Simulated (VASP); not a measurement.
# CsBr (Fm-3m) in VASP: a series of runs, part 2 of 2

VASP 6.6.1. Earlier steps stand in the parts before.

## 3. Single point, PBE

This run uses another cell than the first one, of 50.41 Å³/atom, 0.975 times its volume.

File INCAR:

```
ALGO = Normal
EDIFF = 1E-6
ENCUT = 500
GGA = PE
GGA_COMPAT = False
ISIF = 2
ISMEAR = 0
LASPH = True
LCHARG = True
LELF = True
LREAL = False
LVHAR = True
LWAVE = False
NBANDS = 15
NELM = 120
PREC = Accurate
SIGMA = 0.02
```

File KPOINTS:

```
k-points
0
Gamma
  6 6 6
```

File POSCAR:

```
CsBr
1.0
    0.0000000000      3.6941876662      3.6941876662
    3.6941876662      0.0000000000      3.6941876662
    3.6941876662      3.6941876662      0.0000000000
Cs Br
1 1
Direct
    0.0000000000      0.0000000000      0.0000000000
    0.5000000000      0.5000000000      0.5000000000
```

Potentials or basis: VASP PAW PBE potentials, release 64 (Cs_sv, Br).

Launch:

```bash
$ cat potpaw_PBE.64/Cs_sv/POTCAR potpaw_PBE.64/Br/POTCAR > POTCAR
$ mpirun -np 1 vasp_std > vasp.out
```

OUTCAR:

```text
EDIFF = 1E-6
   ENCUT = 500
   GGA = PE
   ISIF = 2
   ISMEAR = 0
   LASPH = True
   LREAL = False
   NELM = 120
   PREC = Accurate

 ion  position               nearest neighbor table
   1  0.000  0.000  0.000-
   2  0.500  0.500  0.500-

  LATTYP: Found a face centered cubic cell.
 ALAT       =     7.3883753324

  Lattice vectors:

 A1 = (   0.0000000000,   3.6941876662,   3.6941876662)
 A2 = (   3.6941876662,   0.0000000000,   3.6941876662)
 A3 = (   3.6941876662,   3.6941876662,   0.0000000000)

Analysis of symmetry for initial positions (statically):
=====================================================================
 Subroutine PRICEL returns:
 Original cell was already a primitive cell.

 Routine SETGRP: Setting up the symmetry group for a
 face centered cubic supercell.

 Subroutine GETGRP returns: Found 48 space group operations
 (whereof 48 operations were pure point group operations)
 out of a pool of 48 trial point group operations.

The static configuration has the point symmetry O_h .

Analysis of symmetry for dynamics (positions and initial velocities):
=====================================================================
 Subroutine PRICEL returns:
 Original cell was already a primitive cell.

 Routine SETGRP: Setting up the symmetry group for a
 face centered cubic supercell.

 Subroutine GETGRP returns: Found 48 space group operations
 (whereof 48 operations were pure point group operations)
 out of a pool of 48 trial point group operations.

The dynamic configuration has the point symmetry O_h .

 Subroutine INISYM returns: Found 48 space group operations
 (whereof 48 operations are pure point group operations),
 and found     1 'primitive' translations

----------------------------------------------------------------------------------------

[... 109 lines left out ...]
   LHFCALC =     F    Hartree Fock is set to
   AEXX    =    0.0000 exact exchange contribution
   IVDW    =     0    specifies the selected vdW correction
   LEPSILON=     F    determine dielectric tensor
   LRPA    =     F    only Hartree local field effects (RPA)
 non-spin polarized calculation
 Gauss-broadening in eV      SIGMA  =   0.02
  energy-cutoff  :      500.00
  volume of cell :      100.83
 maximum number of plane-waves:      2637
 NGX is ok and might be reduce to    40
   NGX = 19   NGY = 19   NGZ = 19

 number of electron      15.9999997 magnetization

 Free energy of the ion-electron system (eV)
  ---------------------------------------------------
  ext. energy  EPLUGINS =         0.00000000
  ---------------------------------------------------
  free energy    TOTEN  =        -6.10492170 eV

  energy without entropy =       -6.10492170  energy(sigma->0) =       -6.10492170

 E-fermi :  -1.5596     XC(G=0):  -6.8884

 val. band max:       -1.6990649981   @ k =   0.0000   0.0000   0.0000
 cond. band min:       2.5647154331   @ k =   0.0000   0.0000   0.0000
 fundamental gap:      4.2637804311
 Fermi energy:        -1.5596030393

 k-point     1 :       0.0000    0.0000    0.0000
  band No.  band energies     occupation
      1     -21.1440      2.00000
      2     -13.7090      2.00000
      3      -7.9056      2.00000
      4      -7.9056      2.00000
      5      -7.9056      2.00000
      6      -1.6991      2.00000
      7      -1.6991      2.00000
      8      -1.6991      2.00000
      9       2.5647      0.00000
     10       4.7479      0.00000
     11       4.7479      0.00000
     12       4.7479      0.00000
     13       5.4929      0.00000
     14       5.4929      0.00000
[... 257 lines left out ...]
      2     -13.7105      2.00000
      3      -8.1232      2.00000
      4      -8.0464      2.00000
      5      -7.9417      2.00000
      6      -1.9942      2.00000
      7      -1.8260      2.00000
      8      -1.7782      2.00000
      9       3.9988      0.00000
     10       5.4081      0.00000
     11       5.4673      0.00000
     12       6.4853      0.00000
     13       7.0878      0.00000
     14       7.5784      0.00000
     15       8.4570      0.00000

------------------------ aborting loop because EDIFF is reached ----------------------------------------

  FORCE on cell =-STRESS in cart. coord.  units (eV):
  Direction    XX          YY          ZZ          XY          YZ          ZX
  --------------------------------------------------------------------------------------
  -------------------------------------------------------------------------------------
  Total        0.0185566      0.0185566      0.0185566     -0.0000000     -0.0000000     -0.0000000
  in kB        0.2948635      0.2948635      0.2948635     -0.0000000     -0.0000000     -0.0000000
  external PRESSURE =       0.2948635 kB  Pullay stress =       0.0000000 kB

 VOLUME and BASIS-vectors are now :
 -----------------------------------------------------------------------------
  energy-cutoff  :      500.00
  volume of cell :      100.83
      direct lattice vectors                 reciprocal lattice vectors
     0.000000000  3.694187666  3.694187666    -0.135347753  0.135347753  0.135347753
     3.694187666  0.000000000  3.694187666     0.135347753 -0.135347753  0.135347753
     3.694187666  3.694187666  0.000000000     0.135347753  0.135347753 -0.135347753

 POSITION                                       TOTAL-FORCE (eV/Angst)
 -----------------------------------------------------------------------------------
      0.00000      0.00000      0.00000        -0.000000      0.000000      0.000000
      3.69419      3.69419      3.69419         0.000000     -0.000000     -0.000000
 -----------------------------------------------------------------------------------
    total drift:                                0.000000     -0.000000      0.000000

  FREE ENERGIE OF THE ION-ELECTRON SYSTEM (eV)
  ---------------------------------------------------
  free  energy   TOTEN  =        -6.1049217001 eV

  energy  without entropy=       -6.1049217001  energy(sigma->0) =       -6.10492170
```

OSZICAR:

```text
N       E                     dE             d eps       ncg     rms          rms(c)
DAV:   1     0.949156878459E+02    0.94916E+02   -0.61180E+03   480   0.844E+02
DAV:   2     0.253672113133E+01   -0.92379E+02   -0.83479E+02   745   0.148E+02
DAV:   3    -0.629452812036E+01   -0.88312E+01   -0.87979E+01   613   0.502E+01
DAV:   4    -0.639200050995E+01   -0.97472E-01   -0.97461E-01   564   0.635E+00
DAV:   5    -0.639266832928E+01   -0.66782E-03   -0.66779E-03   641   0.532E-01    0.193E+00
DAV:   6    -0.611345545012E+01    0.27921E+00   -0.32975E-01   578   0.254E+00    0.113E+00
DAV:   7    -0.608723573400E+01    0.26220E-01   -0.15722E-01   592   0.175E+00    0.658E-01
DAV:   8    -0.610283332991E+01   -0.15598E-01   -0.15784E-02   480   0.734E-01    0.117E-01
DAV:   9    -0.610449177430E+01   -0.16584E-02   -0.28031E-03   599   0.261E-01    0.905E-02
DAV:  10    -0.610490006092E+01   -0.40829E-03   -0.43448E-04   487   0.128E-01    0.274E-02
DAV:  11    -0.610491262299E+01   -0.12562E-04   -0.53472E-05   592   0.378E-02    0.654E-03
DAV:  12    -0.610492158575E+01   -0.89628E-05   -0.15336E-05   501   0.243E-02    0.277E-03
DAV:  13    -0.610492170009E+01   -0.11434E-06   -0.30489E-07   499   0.323E-03
   1 F= -.61049217E+01 E0= -.61049217E+01  d E =-.119652E-24
```

stdout:

```text
POSCAR found type information on POSCAR CsBr
 POSCAR found :  2 types and       2 ions
 scaLAPACK will be used
 LDA part: xc-table for (Slater+PW92), standard interpolation
 POSCAR, INCAR and KPOINTS ok, starting setup
 FFT: planning ... GRIDC
 FFT: planning ... GRID_SOFT
 FFT: planning ... GRID
 WAVECAR not read
 entering main loop
```

Run time: 26 s. Hardware: 1 thread of Intel Xeon Platinum 8488C (Sapphire Rapids), shared host; peak memory 0.24 GiB.

What came out:

```yaml
Free_energy: -6.1049 eV
Pressure: 0.0 GPa
Band_gap_on_the_k_mesh: 4.26 eV, direct
```

Levels at points of the mesh, in eV from the valence-band top:
| k point | band 6 | band 7 | band 8 | band 9 | band 10 | band 11 |
| --- | --- | --- | --- | --- | --- | --- |
| (0.00, 0.00, 0.00) | 0.00 | 0.00 | 0.00 | 4.26 | 6.45 | 6.45 |
| (0.50, 0.00, 0.00) | -0.66 | -0.32 | -0.32 | 6.63 | 6.82 | 8.07 |
| (0.50, 0.50, 0.00) | -0.14 | -0.04 | -0.04 | 5.11 | 6.56 | 8.06 |

Caveat: spin-orbit coupling is left out, which moves the levels of the heavy elements. As with any semilocal functional, this PBE gap is likely too small.
